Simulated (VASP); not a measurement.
Input of a VASP 6.6.1 run:

INCAR

```
SYSTEM = AcGeOs
PREC = Accurate
ENCUT = 600
EDIFF = 1E-6
ISMEAR = 0
SIGMA = 0.05
LREAL = .FALSE.
LASPH = .TRUE.
NELM = 100
ALGO = Normal
ISIF = 4
LWAVE = .FALSE.
LCHARG = .FALSE.
GGA = PS
IBRION = 2
NSW = 60
EDIFFG = -0.01
```

KPOINTS

```
Automatic mesh
0
G
  8 8 8
  0 0 0
```

The input POSCAR:

```
AcGeOs
1.0
    4.2595744574      0.0000000000      0.0000000000
   -2.1297872287      3.6888996894      0.0000000000
    0.0000000000      0.0000000000      4.4828291204
Ac Os Ge
1 1 1
Direct
    0.0000000000      0.0000000000      0.0000000000
    0.6666666667      0.3333333333      0.5000000000
    0.3333333333      0.6666666667      0.5000000000
```

Potentials or basis: VASP PAW PBE potentials, release 64 (Ac, Os, Ge_d).

Command:

```console
$ cat potpaw_PBE.64/Ac/POTCAR potpaw_PBE.64/Os/POTCAR potpaw_PBE.64/Ge_d/POTCAR > POTCAR
$ mpirun -np 1 vasp_std > vasp.out
```

(1) Estimate the band gap on the k mesh.

Answers

(1) zero (an odd number of electrons rules out a gap without spin polarisation).

Caveat: spin-orbit coupling is left out, which moves the levels of the heavy elements.

Timing: the PBEsol cell relaxation behind this (3 atoms in its input) needed 66 s (wall time) on one MPI rank of Intel Xeon Platinum 8259CL (Skylake/Cascade Lake). The host was shared with other jobs.
